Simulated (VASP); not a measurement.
# Al in VASP: a series of runs

Al is run at these levels: PBEsol; tasks: single point.

Program: VASP 6.6.1. These are calculated values, not measurements. Logs are shortened: lines on timing, memory, paths and dates and some standing lists are left out, and cuts for length are marked.

## 1. The cell of the first run

The typed cell holds 1 atom: a = 2.868 Å, b = 2.868 Å, c = 2.817 Å, α = 90.00°, β = 59.62°, γ = 120.00°.

## 2. Single point, PBEsol

The input, INCAR:

```
PREC = Accurate ; ENCUT = 500
EDIFF = 1E-6 ; ISMEAR = 0
SIGMA = 0.1 ; LREAL = False
LASPH = True ; NELM = 120
ALGO = Normal ; ISIF = 2
LWAVE = False ; LCHARG = False
GGA = PS ; ISYM = 0
NBANDS = 8 ; GGA_COMPAT = False
```

The input, KPOINTS:

```
regular mesh
0
Gamma
  12 12 15
```

The input, POSCAR:

```
Al
1.0
    2.8679075060     -0.0000035215     -0.0059148403
   -1.4339568027      2.4836860382      0.0000000000
    1.4292281955      0.8251652834      2.2824731862
Al
1
Direct
    0.0000000000      0.0000000000      0.0000000000
```

Potentials or basis: VASP PAW PBE potentials, release 64 (Al).

Run with:

```sh
cat potpaw_PBE.64/Al/POTCAR > POTCAR
mpirun -np 1 vasp_std > vasp.out
```

OUTCAR:

```text
PREC = Accurate
   ENCUT = 500
   EDIFF = 1E-6
   ISMEAR = 0
   LREAL = False
   LASPH = True
   NELM = 120
   ISIF = 2
   GGA = PS
   ISYM = 0

 ion  position               nearest neighbor table
   1  0.000  0.000  0.000-

IMPORTANT INFORMATION: All symmetrisations will be switched off!
NOSYMM: (Re-)initialisation of all symmetry stuff for point group C_1.

----------------------------------------------------------------------------------------

                                     Primitive cell

  volume of cell :      16.2860

  direct lattice vectors                    reciprocal lattice vectors
     2.867907506 -0.000003522 -0.005914840     0.348087149  0.200968209 -0.290618072
    -1.433956803  2.483686038  0.000000000    -0.000299195  0.402454639 -0.145309036
     1.429228195  0.825165283  2.282473186     0.000902039  0.000520792  0.437368135

  length of vectors
     2.867913605  2.867913605  2.816606970     0.495995714  0.427883795  0.437369375

  position of ions in fractional coordinates (direct lattice)
     0.000000000  0.000000000  0.000000000

  ion indices of the primitive-cell ions
   primitive index   ion index
                 1           1

----------------------------------------------------------------------------------------

 KPOINTS: regular mesh

Automatic generation of k-mesh.
 Grid dimensions read from file:
 generate k-points for:   12   12   15

 Generating k-lattice:

  Cartesian coordinates                     Fractional coordinates (reciprocal lattice)
     0.029007262  0.016747351 -0.024218173     0.083333333  0.000000000 -0.000000000
    -0.000024933  0.033537887 -0.012109086     0.000000000  0.083333333  0.000000000
     0.000060136  0.000034719  0.029157876     0.000000000  0.000000000  0.066666667

  Length of vectors
     0.041332976  0.035656983  0.029157958

  Shift w.r.t. Gamma in fractional coordinates (k-lattice)
     0.000000000  0.000000000  0.000000000

 Subroutine IBZKPT returns following result:
 ===========================================

 Found   1082 irreducible k-points:

 Following reciprocal coordinates:
            Coordinates               Weight
  0.000000  0.000000  0.000000      1.000000
  0.083333  0.000000  0.000000      2.000000
  0.166667 -0.000000  0.000000      2.000000
  0.250000 -0.000000  0.000000      2.000000
  0.333333  0.000000  0.000000      2.000000
  0.416667 -0.000000  0.000000      2.000000
[... 16 lines left out ...]
 -0.250000  0.166667  0.000000      2.000000
  0.166667  0.166667  0.000000      2.000000
 [... further k-points ...]
   k-points           NKPTS =   1082   k-points in BZ     NKDIM =   1082   number of bands    NBANDS=      8
   number of dos      NEDOS =    301   number of ions     NIONS =      1
   total plane-waves  NPLWV =  13824
   dimension x,y,z NGX =    24 NGY =   24 NGZ =   24
   dimension x,y,z NGXF=    48 NGYF=   48 NGZF=   48
   ions per type =               1
   NGX,Y,Z   is equivalent  to a cutoff of  13.91, 13.91, 14.17 a.u.
   NGXF,Y,Z  is equivalent  to a cutoff of  27.82, 27.82, 28.33 a.u.
 SYSTEM =  unknown system
   PREC   = accura    normal or accurate (medium, high low for compatibility)
   ISTART =      0    job   : 0-new  1-cont  2-samecut
   ICHARG =      2    charge: 1-file 2-atom 10-const
   ISPIN  =      1    spin polarized calculation?
   LNONCOLLINEAR =      F non collinear calculations
   LSORBIT =      F    spin-orbit coupling
   LASPH  =      T    aspherical Exc in radial PAW
   ENCUT  =  500.0 eV  36.75 Ry    6.06 a.u.   5.23  5.23  5.14*2*pi/ulx,y,z
   NELM   =    120;   NELMIN=  2; NELMDL= -5     # of ELM steps
   EDIFF  = 0.1E-05   stopping-criterion for ELM
   LREAL  =      F    real-space projection
   EDIFFG = 0.1E-04   stopping-criterion for IOM
   NSW    =      0    number of steps for IOM
   IBRION =     -1    ionic relax: 0-MD 1-quasi-New 2-CG
   NFREE  =      0    steps in history (QN), initial steepest desc. (CG)
   ISIF   =      2    stress and relaxation
   ISYM   =      0    0-nonsym 1-usesym 2-fastsym
   POTIM  = 0.5000    time-step for ionic-motion
   TEBEG  =    0.0;   TEEND  =   0.0 temperature during run
   PSTRESS=    0.0 pullay stress
   NELECT =       3.0000    total number of electrons
   NUPDOWN=      -1.0000    fix difference up-down
   EMIN   =  10.00;   EMAX   =-10.00  energy-range for DOS
   EFERMI =   0.00;   METHOD = LEGACY
   ISMEAR =     0;   SIGMA  =   0.10  broadening in eV -4-tet -1-fermi 0-gaus
   EFERMI_NEDOS =   21; number of points for ismear=-14 and -15
   IALGO  =     38    algorithm
   IMIX   =      4    mixing-type and parameters
     AMIX     =   0.40;   BMIX     =  1.00
     AMIX_MAG =   1.60;   BMIX_MAG =  1.00
  volume/ion in A,a.u.               =      16.29       109.90
  Fermi-wavevector in a.u.,A,eV,Ry     =   0.931488  1.760256 11.805358  0.867669
  Thomas-Fermi vector in A             =   2.057986
   LORBIT       =      0    0 simple, 1 ext, 2 COOP (PROOUT), +10 PAW based schemes
   GGA     = PS    functional components
   LHFCALC =     F    Hartree Fock is set to
   AEXX    =    0.0000 exact exchange contribution
   IVDW    =     0    specifies the selected vdW correction
   LEPSILON=     F    determine dielectric tensor
   LRPA    =     F    only Hartree local field effects (RPA)
 non-spin polarized calculation
 Gauss-broadening in eV      SIGMA  =   0.10
  energy-cutoff  :      500.00
  volume of cell :       16.29
 maximum number of plane-waves:       425
 NGX is ok and might be reduce to    24

 number of electron       3.0000000 magnetization

 Free energy of the ion-electron system (eV)
  ---------------------------------------------------
  ext. energy  EPLUGINS =         0.00000000
  ---------------------------------------------------
  free energy    TOTEN  =        -4.10079725 eV

  energy without entropy =       -4.09937597  energy(sigma->0) =       -4.10008661

 E-fermi :   8.1054     XC(G=0): -10.3041

 val. band max:        8.0950084392   @ k =   0.1667   0.4167  -0.3333
 cond. band min:       8.1178051560   @ k =   0.1667   0.2500   0.0000
 fundamental gap:      0.0227967168
 Fermi energy:         8.1053617091

 k-point     1 :       0.0000    0.0000    0.0000
  band No.  band energies     occupation
      1      -3.1342      2.00000
      2      20.4779      0.00000
      3      20.5208      0.00000
      4      21.2556      0.00000
      5      22.0274      0.00000
      6      22.1130      0.00000
      7      22.7706      0.00000
      8      24.8122      0.00000

 k-point     2 :       0.0833    0.0000    0.0000
  band No.  band energies     occupation
      1      -2.8816      2.00000
      2      18.7686      0.00000
      3      19.0558      0.00000
      4      19.6013      0.00000
      5      21.8021      0.00000
      6      24.1143      0.00000
      7      24.6063      0.00000
      8      24.8514      0.00000

 k-point     3 :       0.1667   -0.0000    0.0000
  band No.  band energies     occupation
      1      -2.1265      2.00000
      2      16.8746      0.00000
      3      17.1313      0.00000
      4      17.6298      0.00000
      5      20.5293      0.00000
      6      20.5908      0.00000
      7      27.0662      0.00000
      8      27.4754      0.00000

 k-point     4 :       0.2500   -0.0000    0.0000
  band No.  band energies     occupation
      1      -0.8772      2.00000
      2      15.3769      0.00000
      3      15.5135      0.00000
      4      16.0524      0.00000
      5      16.3430      0.00000
      6      19.2936      0.00000
      7      29.7038      0.00000
      8      30.0306      0.00000

 k-point     5 :       0.3333    0.0000    0.0000
  band No.  band energies     occupation
      1       0.8511      2.00000
      2      12.4210      0.00000
      3      14.3047      0.00000
      4      14.3250      0.00000
      5      14.9829      0.00000
      6      18.2389      0.00000
      7      31.1706      0.00000
      8      32.5693      0.00000

 k-point     6 :       0.4167   -0.0000    0.0000
  band No.  band energies     occupation
      1       3.0258      2.00000
      2       8.9439      0.00000
      3      13.5937      0.00000
      4      13.6619      0.00000
      5      14.3313      0.00000
      6      17.5632      0.00000
      7      32.7343      0.00000
      8      34.3869      0.00000

 k-point     7 :       0.5000   -0.0000    0.0000
  band No.  band energies     occupation
      1       5.1040      2.00000
      2       6.4302      2.00000
      3      13.3485      0.00000
      4      13.4478      0.00000
      5      14.1153      0.00000
      6      17.3315      0.00000
      7      33.5615      0.00000
      8      35.1765      0.00000
[... 133 lines left out ...]
 k-point    20 :       0.0000    0.1667    0.0000
  band No.  band energies     occupation
      1      -2.3836      2.00000
      2      14.5671      0.00000
      3      19.3239      0.00000
      4      19.9130      0.00000
      5      22.8899      0.00000
      6      24.0124      0.00000
      7      24.5306      0.00000
      8      25.3201      0.00000

 k-point    21 :      -0.1667    0.1667   -0.0000
  band No.  band energies     occupation
      1      -2.3836      2.00000
      2      14.5671      0.00000
      3      19.3239      0.00000
      4      19.9130      0.00000
      5      22.8899      0.00000
      6      24.0124      0.00000
      7      24.5306      0.00000
      8      25.3201      0.00000

 k-point    22 :       0.0833    0.1667    0.0000
  band No.  band energies     occupation
      1      -1.6312      2.00000
      2      12.5344      0.00000
      3      17.8826      0.00000
      4      19.3717      0.00000
      5      20.8575      0.00000
      6      23.5850      0.00000
      7      24.5187      0.00000
      8      25.4011      0.00000

 k-point    23 :      -0.2500    0.1667    0.0000
  band No.  band energies     occupation
      1      -1.6312      2.00000
      2      12.5344      0.00000
      3      17.8826      0.00000
      4      19.3717      0.00000
      5      20.8575      0.00000
      6      23.5850      0.00000
      7      24.5187      0.00000
      8      25.4011      0.00000

 k-point    24 :       0.1667    0.1667    0.0000
  band No.  band energies     occupation
      1      -0.3864      2.00000
      2      10.9181      0.00000
      3      16.3811      0.00000
      4      16.7689      0.00000
      5      18.0302      0.00000
      6      22.4226      0.00000
      7      26.5045      0.00000
      8      27.7797      0.00000

 [... further k-points ...]
[... 5 lines left out ...]
  --------------------------------------------------------------------------------------
  -------------------------------------------------------------------------------------
  Total       -0.0499276     -0.0660785      0.0053245      0.0139872      0.0022829      0.0039543
  in kB       -4.9117571     -6.5006406      0.5238068      1.3760300      0.2245866      0.3890178
  external PRESSURE =      -3.6295303 kB  Pullay stress =       0.0000000 kB

 VOLUME and BASIS-vectors are now :
 -----------------------------------------------------------------------------
  energy-cutoff  :      500.00
  volume of cell :       16.29
      direct lattice vectors                 reciprocal lattice vectors
     2.867907506 -0.000003522 -0.005914840     0.348087149  0.200968209 -0.290618072
    -1.433956803  2.483686038  0.000000000    -0.000299195  0.402454639 -0.145309036
     1.429228195  0.825165283  2.282473186     0.000902039  0.000520792  0.437368135

 POSITION                                       TOTAL-FORCE (eV/Angst)
 -----------------------------------------------------------------------------------
      0.00000      0.00000      0.00000         0.000000      0.000000     -0.000000
 -----------------------------------------------------------------------------------
    total drift:                                0.000000      0.000000     -0.000000

  FREE ENERGIE OF THE ION-ELECTRON SYSTEM (eV)
  ---------------------------------------------------
  free  energy   TOTEN  =        -4.1007972488 eV

  energy  without entropy=       -4.0993759729  energy(sigma->0) =       -4.10008661
```

It took 40 s on 1 thread of Intel Xeon Platinum 8488C (Sapphire Rapids), shared host; peak memory 0.22 GiB.

Results:

```yaml
Free_energy: -4.1008 eV
Pressure: -0.4 GPa
Band_gap_on_the_k_mesh: zero (an odd number of electrons rules out a gap without spin polarisation)
```

Stress tensor (GPa, compression positive):
```
-0.49  0.14  0.04
 0.14 -0.65  0.02
 0.04  0.02  0.05
```

Levels at points of the mesh, in eV from the Fermi level:
```tsv
k point	band 1	band 2	band 3	band 4
(0.00, 0.00, 0.00)	-11.24	12.37	12.42	13.15
(0.50, 0.00, 0.00)	-3.00	-1.68	5.24	5.34
(0.00, 0.50, 0.00)	-4.71	-4.52	11.29	11.50
(0.50, 0.50, 0.00)	-4.71	-4.52	11.29	11.50
```

Caveat: the PAW data sets were made with another functional, which shifts forces and pressure a little.

## 3. Single point, PBEsol

The input, INCAR:

```
PREC = Accurate
ENCUT = 500
EDIFF = 1E-6
ISMEAR = 0
SIGMA = 0.1
LREAL = F
LASPH = T
NELM = 120
ALGO = Normal
ISIF = 2
LWAVE = F
LCHARG = F
GGA = PS
ISYM = 0
NBANDS = 8
GGA_COMPAT = F
```

The input, KPOINTS:

```
Automatic mesh
0
Gamma
  12 12 15
```

The input, POSCAR:

```
Al
1.0
    2.8679136055      0.0000000000      0.0000000000
   -1.4339568027      2.4836860382      0.0000000000
    1.4339568027      0.8278953461      2.2907761460
Al
1
Direct
    0.0000000000      0.0000000000      0.0000000000
```

Potentials or basis: VASP PAW PBE potentials, release 64 (Al).

Run with:

```sh
cat potpaw_PBE.64/Al/POTCAR > POTCAR
mpirun -np 1 vasp_std > vasp.out
```

Run time: 40 s. Hardware: 1 thread of Intel Xeon Platinum 8488C (Sapphire Rapids), shared host; peak memory 0.22 GiB.

It converged, with:

```yaml
Free_energy: -4.1007 eV
Pressure: -0.5 GPa
Band_gap_on_the_k_mesh: zero (an odd number of electrons rules out a gap without spin polarisation)
```

Stress tensor (GPa, compression positive):
```
-0.60  0.11 -0.27
 0.11 -0.73 -0.16
-0.27 -0.16 -0.28
```

Levels at points of the mesh, in eV from the Fermi level:
| k point | band 1 | band 2 | band 3 | band 4 | band 5 | band 6 |
| --- | --- | --- | --- | --- | --- | --- |
| (0.00, 0.00, 0.00) | -11.22 | 12.41 | 12.41 | 13.10 | 13.97 | 13.97 |
| (0.50, 0.00, 0.00) | -2.96 | -1.62 | 5.23 | 5.36 | 5.90 | 9.17 |
| (0.00, 0.50, 0.00) | -4.69 | -4.49 | 11.31 | 11.50 | 11.73 | 11.81 |
| (0.50, 0.50, 0.00) | -4.69 | -4.49 | 11.31 | 11.50 | 11.73 | 11.81 |

Caveat: the PAW data sets were made with another functional, which shifts forces and pressure a little.

The gap in the log of VASP goes by the Fermi energy; the results here count the filled bands.